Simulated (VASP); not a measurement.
Runs of VASP 6.6.1 on CsBr. The structure is that of space group Pm-3m (No. 221), or close to it. The cells are those of the table. 

```tsv
level	cell	k mesh	smearing	gap on the mesh (eV)	pressure (GPa)
PBEsol	a = 4.286 Å, 2 atoms	4 × 4 × 4	gaussian 0.1 eV	(a)	-0.4
PBE	a = 4.240 Å, 2 atoms	6 × 6 × 6, shifted	gaussian 0.05 eV	5.22	1.7
PBEsol	a = 4.240 Å, 2 atoms	6 × 6 × 6	gaussian 0.05 eV	4.44	0.1
PBEsol	a = 4.240 Å, 2 atoms	6 × 6 × 6	gaussian 0.02 eV	4.44	0.1
```

Alike in all rows: potentials or basis VASP PAW PBE potentials, release 64 (Cs_sv, Br); no spin polarisation; cutoff (eV) 500.

**Question.** Estimate the missing entries.

**Answer.** (a) 4.33.

Caveats: spin-orbit coupling is left out, which moves the levels of the heavy elements; the PAW data sets were made with another functional, which shifts forces and pressure a little (at least some runs); a shifted mesh leaves out Γ, where band edges can lie (at least some runs).

A k mesh can miss the band edges, and the runs leave out spin-orbit coupling on Br, Cs.

Wall time of the runs with 2 atoms in the input: PBE single point, 6 s; PBEsol single point (3 runs), 6.5 to 9.2 s each. They ran on one MPI rank of Intel Xeon Platinum 8488C (Sapphire Rapids). Launch command: `mpirun -np 1 vasp_std > vasp.out`. This isn't a like-for-like benchmark. The hosts were shared with other jobs.
